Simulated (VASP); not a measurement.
W16O (a cell with a defect): single point with PBE

W16O (a cell with a defect):

```
W O
1.0
     6.32000    0.00000    0.00000
     0.00000    6.32000    0.00000
     0.00000    0.00000    6.32000
W O
16 1
Direct
  0.00218 0.00372 0.00386
  0.48453 0.97259 0.99397
  0.01763 0.49954 0.02078
  0.02755 0.98408 0.46894
  0.24568 0.23695 0.22695
  0.53119 0.48718 0.99041
  0.50516 0.93953 0.52741
  0.75875 0.22878 0.22661
  0.02816 0.49922 0.49962
  0.25193 0.74866 0.27030
  0.25367 0.23752 0.76590
  0.52191 0.52199 0.49163
  0.76334 0.75237 0.23856
  0.74666 0.25606 0.75951
  0.27093 0.73525 0.79138
  0.77869 0.75157 0.76606
  0.54546 0.22967 0.50747
```

```
Program             : VASP 6.6.1
Task                : single point
Functional          : PBE
Potentials or basis : VASP PAW PBE potentials, release 64 (W_sv, O)
Cutoff              : 520 eV
k mesh              : 2 × 2 × 2
Occupations         : fermi-dirac, width 0.1 eV
Spin                : no spin polarisation
```

| Item | Value |
| --- | --- |
| Pressure | 25.8 GPa |
| Largest force | 5.555 eV/Å |
| Band gap on the k mesh | zero (bands 115 and 116 overlap by 0.51 eV) |

Forces in eV/Å, atoms in the order of the input:
```
W    0.580 -0.904 -1.908
W    3.171  2.483  2.339
W   -0.557 -0.525 -2.163
W   -2.269  1.963  4.675
W    1.911  1.054  2.241
W   -1.998  0.625  2.404
W    0.564  0.384 -1.305
W   -0.583  1.507  2.014
W   -1.310 -1.299  1.149
W    1.481 -1.962 -2.857
W   -0.715  0.596 -1.586
W   -0.041  1.265  0.064
W   -0.417 -1.008  1.416
W    3.109 -1.405 -0.715
W   -2.999 -1.324 -3.466
W    0.104 -1.217 -1.508
O   -0.032 -0.234 -0.794
```

Stress tensor (GPa, compression positive):
```
19.89  0.33  0.60
 0.33 34.22  0.82
 0.60  0.82 23.23
```

Levels at points of the mesh, in eV from the Fermi level:
```csv
k point,band 113,band 114,band 115,band 116,band 117,band 118
"(0.00, 0.00, 0.00)",-0.25,0.00,0.33,0.50,0.61,0.67
"(0.50, 0.00, 0.00)",-0.55,-0.51,-0.27,-0.10,0.14,0.38
"(0.00, 0.50, 0.00)",-0.41,-0.26,0.19,0.27,0.45,0.60
"(0.00, 0.00, 0.50)",-0.87,-0.48,-0.20,0.07,0.14,0.46
"(0.50, 0.50, 0.00)",-0.86,-0.28,-0.18,-0.06,0.17,0.53
"(0.00, 0.50, 0.50)",-0.89,-0.43,-0.39,0.04,0.23,0.37
"(0.50, 0.00, 0.50)",-0.74,-0.50,-0.35,-0.18,0.03,0.39
"(0.50, 0.50, 0.50)",-2.06,-0.02,0.12,1.11,1.36,1.41
```

It took 11 min on 1 thread of Intel Xeon 8481C, on a shared host, peak memory 0.43 GiB.

Caveat: the k points lie up to 0.50 Å⁻¹ apart, too coarse for converged energies and pressures of a metal; the atoms stand as in a frame of molecular dynamics; spin-orbit coupling is left out, which moves the levels of the heavy elements.
